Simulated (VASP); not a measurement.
# WSe2 in VASP: single point with PBEsol

Aim: the single point of WSe2 with PBEsol.

Program: VASP 6.6.1. These are calculated values, not measurements. Logs are shortened: lines on timing, memory, paths and dates and some standing lists are left out, and cuts for length are marked.

## Step 1: The cell of the first run

The cell holds a sheet with vacuum, 3 atoms: a = 3.250 Å, b = 3.250 Å, c = 19.356 Å, α = 90.00°, β = 90.00°, γ = 120.00°.

## Step 2: Single point, PBEsol

Input file INCAR:

```
PREC = Accurate
ENCUT = 400
EDIFF = 1E-6
ISMEAR = 0
SIGMA = 0.03
LREAL = False
LASPH = True
NELM = 120
ALGO = Normal
ISIF = 2
LWAVE = False
LCHARG = False
LDIPOL = True
IDIPOL = 3
DIPOL = 0.5 0.5 0.500
GGA = PS
NBANDS = 20
GGA_COMPAT = False
NELMDL = -8
```

Input file KPOINTS:

```
Automatic mesh
0
Gamma
  12 12 1
```

Input file POSCAR:

```
WSe2
1.0
    3.2499135477      0.0000000000      0.0000000000
   -1.6249567739      2.8145076924      0.0000000000
    0.0000000000      0.0000000000     19.3559783174
Se W
2 1
Direct
    0.6666666667      0.3333333333      0.4133089978
    0.6666666667      0.3333333333      0.5866910022
    0.3333333333      0.6666666667      0.5000000000
```

Potentials or basis: VASP PAW PBE potentials, release 64 (Se, W_sv).

Command:

```
> cat potpaw_PBE.64/Se/POTCAR potpaw_PBE.64/W_sv/POTCAR > POTCAR
> mpirun -np 1 vasp_std > vasp.out
```

OUTCAR:

```text
PREC = Accurate
   ENCUT = 400
   EDIFF = 1E-6
   ISMEAR = 0
   LREAL = False
   LASPH = True
   NELM = 120
   ISIF = 2
   GGA = PS
   NELMDL = -8

 ion  position               nearest neighbor table
   1  0.667  0.333  0.413-   3 2.52   3 2.52   3 2.52
   2  0.667  0.333  0.587-   3 2.52   3 2.52   3 2.52
   3  0.333  0.667  0.500-   1 2.52   2 2.52   1 2.52   2 2.52   1 2.52   2 2.52

  LATTYP: Found a hexagonal cell.
 ALAT       =     3.2499135477
 C/A-ratio  =     5.9558440658

  Lattice vectors:

 A1 = (   3.2499135477,   0.0000000000,   0.0000000000)
 A2 = (  -1.6249567739,   2.8145076924,   0.0000000000)
 A3 = (   0.0000000000,   0.0000000000,  19.3559783174)

Analysis of symmetry for initial positions (statically):
=====================================================================
 Subroutine PRICEL returns:
 Original cell was already a primitive cell.

 Routine SETGRP: Setting up the symmetry group for a
 hexagonal supercell.

 Subroutine GETGRP returns: Found 12 space group operations
 (whereof 12 operations were pure point group operations)
 out of a pool of 24 trial point group operations.

The static configuration has the point symmetry D_3h.

Analysis of symmetry for dynamics (positions and initial velocities):
=====================================================================
 Subroutine PRICEL returns:
 Original cell was already a primitive cell.

 Routine SETGRP: Setting up the symmetry group for a
 hexagonal supercell.

 Subroutine GETGRP returns: Found 12 space group operations
 (whereof 12 operations were pure point group operations)
 out of a pool of 24 trial point group operations.

The dynamic configuration has the point symmetry D_3h.

 Subroutine INISYM returns: Found 12 space group operations
 (whereof 12 operations are pure point group operations),
 and found     1 'primitive' translations

----------------------------------------------------------------------------------------

                                     Primitive cell

  volume of cell :     177.0473

  direct lattice vectors                    reciprocal lattice vectors
     3.249913548  0.000000000  0.000000000     0.307700493  0.177650962  0.000000000
    -1.624956774  2.814507692  0.000000000     0.000000000  0.355301925  0.000000000
     0.000000000  0.000000000 19.355978317     0.000000000  0.000000000  0.051663625

  length of vectors
     3.249913548  3.249913548 19.355978317     0.355301925  0.355301925  0.051663625

[... 75 lines left out ...]
   NELM   =    120;   NELMIN=  2; NELMDL= -8     # of ELM steps
   EDIFF  = 0.1E-05   stopping-criterion for ELM
   LREAL  =      F    real-space projection
[... 7 lines left out ...]
   TEBEG  =    0.0;   TEEND  =   0.0 temperature during run
   PSTRESS=    0.0 pullay stress
   NELECT =      26.0000    total number of electrons
   NUPDOWN=      -1.0000    fix difference up-down
   EMIN   =  10.00;   EMAX   =-10.00  energy-range for DOS
   EFERMI =   0.00;   METHOD = LEGACY
   ISMEAR =     0;   SIGMA  =   0.03  broadening in eV -4-tet -1-fermi 0-gaus
   EFERMI_NEDOS =   21; number of points for ismear=-14 and -15
   IALGO  =     38    algorithm
   IMIX   =      4    mixing-type and parameters
     AMIX     =   0.40;   BMIX     =  1.00
     AMIX_MAG =   1.60;   BMIX_MAG =  1.00
  volume/ion in A,a.u.               =      59.02       398.26
  Fermi-wavevector in a.u.,A,eV,Ry     =   0.863713  1.632181 10.149950  0.746000
  Thomas-Fermi vector in A             =   1.981703
   LORBIT       =      0    0 simple, 1 ext, 2 COOP (PROOUT), +10 PAW based schemes
   GGA     = PS    functional components
   LHFCALC =     F    Hartree Fock is set to
   AEXX    =    0.0000 exact exchange contribution
   IVDW    =     0    specifies the selected vdW correction
   LEPSILON=     F    determine dielectric tensor
   LRPA    =     F    only Hartree local field effects (RPA)
 non-spin polarized calculation
 Gauss-broadening in eV      SIGMA  =   0.03
  energy-cutoff  :      400.00
  volume of cell :      177.05
 maximum number of plane-waves:      3239
 NGX is ok and might be reduce to    24

 dipolmoment           0.000000      0.000000      0.000000 electrons x Angstroem

 number of electron      26.0000005 magnetization

 dipolmoment           0.000000      0.000000     -0.000000 electrons x Angstroem

 Free energy of the ion-electron system (eV)
  ---------------------------------------------------
  ext. energy  EPLUGINS =         0.00000000
  ---------------------------------------------------
  free energy    TOTEN  =       -23.22921456 eV

  energy without entropy =      -23.22921456  energy(sigma->0) =      -23.22921456

 E-fermi :  -1.1603     XC(G=0):  -4.2020

 val. band max:       -1.3612732449   @ k =   0.3333   0.3333   0.0000
 cond. band min:       0.3014774317   @ k =   0.1667   0.1667   0.0000
 fundamental gap:      1.6627506766
 Fermi energy:        -1.1603082821

 k-point     1 :       0.0000    0.0000    0.0000
  band No.  band energies     occupation
      1     -75.2809      2.00000
      2     -39.5622      2.00000
      3     -39.3903      2.00000
      4     -39.3903      2.00000
      5     -16.3310      2.00000
      6     -15.0300      2.00000
[... 426 lines left out ...]
     19       5.2336      0.00000
     20       7.3584      0.00000

------------------------ aborting loop because EDIFF is reached ----------------------------------------

 vacuum level on the upper side and lower side of the slab       (xc-potential included)        -0.096        -0.096

  FORCE on cell =-STRESS in cart. coord.  units (eV):
  Direction    XX          YY          ZZ          XY          YZ          ZX
  --------------------------------------------------------------------------------------
  -------------------------------------------------------------------------------------
  Total        0.7397734      0.7397734      0.3398700     -0.0000000      0.0000000      0.0000000
  in kB        6.6945276      6.6945276      3.0756296     -0.0000000      0.0000000      0.0000000
  external PRESSURE =       5.4882282 kB  Pullay stress =       0.0000000 kB

 VOLUME and BASIS-vectors are now :
 -----------------------------------------------------------------------------
  energy-cutoff  :      400.00
  volume of cell :      177.05
      direct lattice vectors                 reciprocal lattice vectors
     3.249913548  0.000000000  0.000000000     0.307700493  0.177650962  0.000000000
    -1.624956774  2.814507692  0.000000000     0.000000000  0.355301925  0.000000000
     0.000000000  0.000000000 19.355978317     0.000000000  0.000000000  0.051663625

 POSITION                                       TOTAL-FORCE (eV/Angst)
 -----------------------------------------------------------------------------------
      1.62496      0.93817      8.00000         0.000000     -0.000000     -0.108934
      1.62496      0.93817     11.35598         0.000000     -0.000000      0.108934
     -0.00000      1.87634      9.67799        -0.000000      0.000000      0.000000
 -----------------------------------------------------------------------------------
    total drift:                                0.000000     -0.000000     -0.000000

  FREE ENERGIE OF THE ION-ELECTRON SYSTEM (eV)
  ---------------------------------------------------
  free  energy   TOTEN  =       -23.2292145616 eV

  energy  without entropy=      -23.2292145616  energy(sigma->0) =      -23.22921456

 vacuum level on the upper side and lower side of the slab         3.689         3.689
```

OSZICAR:

```text
N       E                     dE             d eps       ncg     rms          rms(c)
DAV:   1     0.149981874910E+03    0.14998E+03   -0.12219E+04   920   0.855E+02
DAV:   2    -0.124073948098E+02   -0.16239E+03   -0.15829E+03  1024   0.220E+02
DAV:   3    -0.240372101662E+02   -0.11630E+02   -0.11555E+02  1012   0.578E+01
[... 17 lines left out ...]
DAV:  21    -0.232291934850E+02   -0.15047E-04   -0.28992E-07   692   0.164E-03    0.252E-03
DAV:  22    -0.232292080602E+02   -0.14575E-04   -0.62668E-07   804   0.202E-03    0.758E-04
DAV:  23    -0.232292126381E+02   -0.45779E-05   -0.14834E-07   776   0.984E-04    0.418E-04
DAV:  24    -0.232292141686E+02   -0.15305E-05   -0.56255E-08   716   0.560E-04    0.232E-04
DAV:  25    -0.232292145616E+02   -0.39293E-06   -0.13619E-08   596   0.268E-04
   1 F= -.23229215E+02 E0= -.23229215E+02  d E =-.763011E-23
```

stdout:

```text
POSCAR found type information on POSCAR SeW
 POSCAR found :  2 types and       3 ions
 scaLAPACK will be used
 -----------------------------------------------------------------------------
|                                                                             |
|                                                                             |
|     You enforced a specific xc type in the INCAR file but a different       |
|     I HOPE YOU KNOW WHAT YOU ARE DOING!                                     |
|                                                                             |
 -----------------------------------------------------------------------------

 LDA part: xc-table for (Slater+PW92), standard interpolation
 POSCAR, INCAR and KPOINTS ok, starting setup
 FFT: planning ... GRIDC
 FFT: planning ... GRID_SOFT
 FFT: planning ... GRID
 WAVECAR not read
 entering main loop
```

It took 1.7 min on 1 thread of AMD EPYC (Zen 3), shared host; peak memory 0.23 GiB.

What came out:

- Free energy: -23.2292 eV
- Largest force: 0.109 eV/Å
- Band gap on the k mesh: 1.66 eV (least direct gap 1.77 eV)

Forces in eV/Å, atoms in the order of the input:
```
Se   0.000  0.000 -0.109
Se   0.000  0.000  0.109
W    0.000  0.000  0.000
```

Caveat: the PAW data sets were made with another functional, which shifts forces and pressure a little; spin-orbit coupling is left out, which moves the levels of the heavy elements.
